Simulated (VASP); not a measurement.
## TiTe2: relaxation of shape and atoms at fixed volume with BLYP+D3(BJ)

The system is TiTe2.

```
Ti Te
1.0
     3.72282    0.00000    0.00000
    -1.86141    3.22406    0.00000
     0.00000    0.00000    6.24016
Ti Te
1 2
Direct
  0.00000 0.00000 0.00000
  0.33333 0.66667 0.27059
  0.66667 0.33333 0.72941
```

```yaml
Program: VASP 6.6.1
Task: relaxation of shape and atoms at fixed volume
Functional: BLYP
Dispersion: D3(BJ)
Potentials_or_basis: VASP PAW PBE potentials, release 64 (Ti_sv, Te)
Cutoff: 600 eV
k_mesh: 8 × 8 × 4
Occupations: gaussian, width 0.05 eV
Spin: no spin polarisation
Dipole_correction: no
Further_INCAR_settings: ALGO = Normal; EDIFF = 1e-06; IBRION = 2; EDIFFG = -0.01; NSW = 60; ISIF = 4
```

```json
{
  "Energy gained by relaxing": "1.2 meV/atom",
  "Ionic steps": "6",
  "Pressure after relaxing": "1.0 GPa",
  "Band gap on the k mesh": "zero (bands 12 and 13 overlap by 0.69 eV)",
  "Dispersion energy per atom": "-1.240 eV"
}
```

Forces in eV/Å, atoms in the order of the input:
```
Ti   0.000  0.000  0.000
Te   0.000  0.000  0.003
Te   0.000  0.000 -0.003
```

The path:
```csv
step,energy change (eV),largest force (eV/Å),pressure (GPa),volume (Å³)
1,0.0000,0.2120,1.64,74.90
2,-0.0031,0.0832,1.26,74.90
3,-0.0036,0.0044,1.03,74.90
4,-0.0036,0.0084,1.04,74.90
5,-0.0037,0.0058,1.03,74.90
6,-0.0037,0.0025,1.02,74.90
```

Final structure:
```xyz
3
Lattice="3.7239 0.0000 0.0000 -1.8620 3.2250 0.0000 0.0000 0.0000 6.2365" Properties=species:S:1:pos:R:3 pbc="T T T"
Ti    0.0000    0.0000    0.0000
Te    0.0000    2.1500    1.7052
Te    1.8620    1.0750    4.5313
```

Levels at points of the mesh, in eV from the Fermi level:
```tsv
k point	band 8	band 9	band 10	band 11	band 12	band 13	band 14	band 15	band 16
(0.00, 0.00, 0.00)	-1.74	-1.74	0.35	0.40	0.40	0.98	1.16	1.16	2.96
(0.50, 0.00, 0.00)	-3.72	-2.88	-2.46	-1.77	-1.29	0.03	1.18	1.56	2.45
(0.00, 0.00, 0.50)	-2.88	-1.63	-1.63	0.39	0.39	0.66	0.66	1.17	3.60
(0.50, 0.00, 0.50)	-4.83	-2.51	-2.20	-0.75	-0.48	-0.29	1.18	1.53	2.48
```

Run time: 2.6 min on 1 thread of Intel(R) Xeon(R) Platinum 8488C (Sapphire Rapids) (shared host), peak memory 0.24 GiB.

Caveat: the dispersion term is far too large for a dense solid, which distorts pressure and volume; the PAW data sets were made with another functional, which shifts forces and pressure a little; spin-orbit coupling is left out, which moves the levels of the heavy elements.
